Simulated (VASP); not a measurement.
Input of a VASP 6.6.1 run:

The input INCAR:

```
SYSTEM = Mg16O17
  PREC = Accurate
  ENCUT = 620
  EDIFF = 1E-6
  ISMEAR = -1
  SIGMA = 0.01
  LREAL = Auto
  LASPH = .TRUE.
  NELM = 120
  ALGO = Normal
  ISIF = 2
  LWAVE = .FALSE.
  LCHARG = .TRUE.
  GGA = PE
  LELF = .TRUE.
  LVHAR = .TRUE.
  NBANDS = 153
  GGA_COMPAT = .FALSE.
```

The input KPOINTS:

```
Automatic mesh
0
G
  1 1 1
  0 0 0
```

Contents of POSCAR:

```
Mg16O17
1.0
   -4.2543812300      4.2543812300      4.2543812300
    4.2543812300     -4.2543812300      4.2543812300
    4.2543812300      4.2543812300     -4.2543812300
Mg O
16 17
Direct
   -0.0094504930      0.0146378513      0.0151321653
   -0.0080257265      0.2496813150      0.7502075690
   -0.0064603989      0.4847600364      0.4852261442
   -0.0079496872      0.7496740014      0.2501776269
    0.2584621454      0.0146038864      0.7502110947
    0.2417525474      0.2489085822      0.4999388595
    0.2416480669      0.4992660237      0.2493328507
    0.2585008114      0.7497159581      0.0151868148
    0.4920004548     -0.0000282062      0.4996859438
    0.4920618033      0.2496749686      0.2502124146
    0.4920500507      0.4992375824      0.0005468480
    0.4920475827      0.7496443848      0.7502005174
    0.7425701481      0.0001641837      0.2510734093
    0.7424583810      0.2504540478      0.0006543842
    0.7256408942      0.4849598305      0.7502035731
    0.7256054014      0.7496851663      0.4852069874
   -0.0079460439     -0.0016239729      0.5014941973
   -0.0080163244      0.2496494655      0.2501262681
   -0.0078999737      0.5010323205     -0.0011214322
    0.0892861922      0.7496101848      0.7502157958
    0.2407585133     -0.0016531194      0.2475729003
    0.2407429999      0.2470701245     -0.0010906404
    0.2484266084      0.4904115046      0.7502089793
    0.2484025156      0.7496563725      0.4908340102
    0.5077578579      0.0090377420      0.0095467467
    0.4919612011      0.2498134141      0.7501927607
    0.4763224992      0.4904048056      0.4909918475
    0.4920743786      0.7497136076      0.2502531960
    0.7355275258      0.0089439563      0.7501860617
    0.7434306728      0.2523591427      0.5015193479
    0.7433438211      0.5009864854      0.2527990422
    0.7355748888      0.7496693003      0.0094385053
    0.8950079446      0.7497858860      0.7501819483
```

Potentials or basis: VASP PAW PBE potentials, release 64 (Mg_sv, O).

The run is started by

```sh
$ cat potpaw_PBE.64/Mg_sv/POTCAR potpaw_PBE.64/O/POTCAR > POTCAR
$ mpirun -np 1 vasp_gam > vasp.out
```

Q: Estimate the band gap on the k mesh.

A: 4.48 eV.

Q: Predict the largest force.

A: 0.208 eV/Å.

Forces on the atoms (eV/Å):
```
Mg   0.003  0.001 -0.001
Mg   0.000  0.000  0.004
Mg  -0.007  0.004  0.001
Mg   0.000  0.000  0.000
Mg  -0.002  0.002  0.005
Mg  -0.009 -0.009 -0.009
Mg  -0.006 -0.007 -0.003
Mg  -0.004  0.006  0.002
Mg   0.011 -0.008  0.012
Mg   0.001  0.000 -0.001
Mg   0.005  0.006 -0.010
Mg   0.004 -0.005 -0.001
Mg   0.008  0.003 -0.003
Mg   0.009 -0.009  0.013
Mg  -0.006  0.006 -0.017
Mg   0.002  0.001 -0.002
O    0.001  0.001 -0.002
O    0.000  0.007  0.002
O    0.002 -0.003 -0.005
O   -0.111  0.111  0.117
O    0.002 -0.002  0.001
O   -0.001 -0.001 -0.001
O    0.007 -0.007  0.003
O    0.010  0.005 -0.009
O   -0.006 -0.008 -0.010
O   -0.010  0.012 -0.001
O   -0.002  0.007  0.015
O   -0.004  0.000  0.001
O   -0.012  0.011  0.000
O    0.002 -0.002 -0.004
O    0.002  0.000  0.002
O   -0.008  0.001  0.014
O    0.121 -0.124 -0.115
```

Caveat: the k points lie up to 1.04 Å⁻¹ apart.

Timing: the PBE single point behind this (33 atoms in its input) took 1.8 min on one MPI rank of AMD EPYC 7R13 (Zen 3). The host was shared, so the time is rough.
